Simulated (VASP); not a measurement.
Crystal: TaMnN2.

```
CELL_PARAMETERS angstrom
3.49958 0.00000 0.00000
-1.74979 3.03073 0.00000
0.00000 0.00000 5.38507
ATOMIC_POSITIONS crystal
Ta 0.00000 0.00000 0.49610
Mn 0.00000 0.00000 0.92185
N 0.33333 0.66667 0.48937
N 0.66667 0.33333 0.48937
```

The cell was generated, and may not be a known phase.

```yaml
Program: VASP 6.6.1
Task: relaxation of cell and atoms
Functional: PBE
Potentials_or_basis: VASP PAW PBE potentials, release 64 (Ta_pv, Mn_pv, N)
Cutoff: 600 eV
k_mesh: 6 × 6 × 4
Occupations: gaussian, width 0.1 eV
Spin: collinear spin, ferromagnetic start
Starting_moments: "[0.0, 4.0, 0.0, 0.0] μB"
```

At the start: pressure 35.3 GPa; volume 14.28 Å³/atom.

Q: Where does the relaxation end?

A: Over 31 steps the energy falls by 546.4 meV/atom and the volume is 15.14 Å³/atom (+6.1 %); space group P6mm (No. 183, to 0.1 Å) before and after; moment 4.37 μB per cell.

The path:
| step | energy change (eV) | largest force (eV/Å) | pressure (GPa) | volume (Å³) |
| --- | --- | --- | --- | --- |
| 1 | 0.0000 | 3.8465 | 35.33 | 57.12 |
| 2 | 0.1535 | 0.2366 | -20.14 | 87.15 |
| 3 | -1.4773 | 1.4630 | -3.49 | 69.55 |
| 4 | -1.4831 | 1.5901 | -2.11 | 68.80 |
| 5 | -1.4831 | 1.6331 | -1.62 | 68.55 |
| 6 | -1.6610 | 0.9943 | -0.46 | 68.12 |
| 7 | -1.6973 | 1.0639 | 0.51 | 67.88 |
| 8 | -1.7246 | 1.1988 | 2.87 | 67.37 |
| 9 | -1.8201 | 0.6437 | -2.59 | 69.04 |
| 10 | -1.8208 | 0.6237 | -2.26 | 68.93 |
| 11 | -1.8575 | 0.7453 | -1.45 | 67.78 |
| 12 | -1.8735 | 0.9519 | -0.50 | 66.41 |
| 13 | -1.9267 | 0.8404 | 0.67 | 65.25 |
| 14 | -2.0163 | 0.5037 | 5.21 | 61.84 |
| 15 | -2.0364 | 0.4987 | 4.87 | 61.75 |
| 16 | -2.0901 | 0.5097 | 3.85 | 61.50 |
| 17 | -2.1594 | 0.6971 | 2.44 | 60.99 |
| 18 | -2.1634 | 0.8986 | 2.11 | 60.72 |
| 19 | -2.1649 | 0.8165 | 2.22 | 60.82 |
| 20 | -2.1748 | 0.5258 | 1.02 | 61.17 |
| 21 | -2.1792 | 0.0952 | -0.74 | 61.71 |
| 22 | -2.1793 | 0.1559 | -0.54 | 61.63 |
| 23 | -2.1793 | 0.1694 | -0.52 | 61.62 |
| 24 | -2.1804 | 0.1559 | -0.42 | 61.51 |
| 25 | -2.1827 | 0.1130 | -0.23 | 61.21 |
| 26 | -2.1840 | 0.0803 | 0.24 | 60.60 |
| 27 | -2.1841 | 0.0699 | 0.16 | 60.73 |
| 28 | -2.1845 | 0.0740 | -0.05 | 60.75 |
| 29 | -2.1848 | 0.0806 | -0.36 | 60.79 |
| 30 | -2.1851 | 0.0714 | -0.26 | 60.73 |
| 31 | -2.1855 | 0.0372 | 0.02 | 60.57 |

Final structure:
```
Ta Mn N
1.0
     3.58958    0.00000    0.00000
    -1.79479    3.10867    0.00000
     0.00000    0.00000    5.42811
Ta Mn N
1 1 2
Direct
  0.00000 0.00000 0.42291
  0.00000 0.00000 0.90206
  0.33333 0.66667 0.53586
  0.66667 0.33333 0.53586
```

Caveat: a cell with one magnetic atom can't hold antiferromagnetic order, which such compounds often take.

Cost: the PBE cell relaxation behind this (4 atoms in its input) took 24 min of wall time on one MPI rank of Intel Xeon Platinum 8488C (Sapphire Rapids). Launch command: `mpirun -np 1 vasp_std > vasp.out`. The host was shared with other jobs.
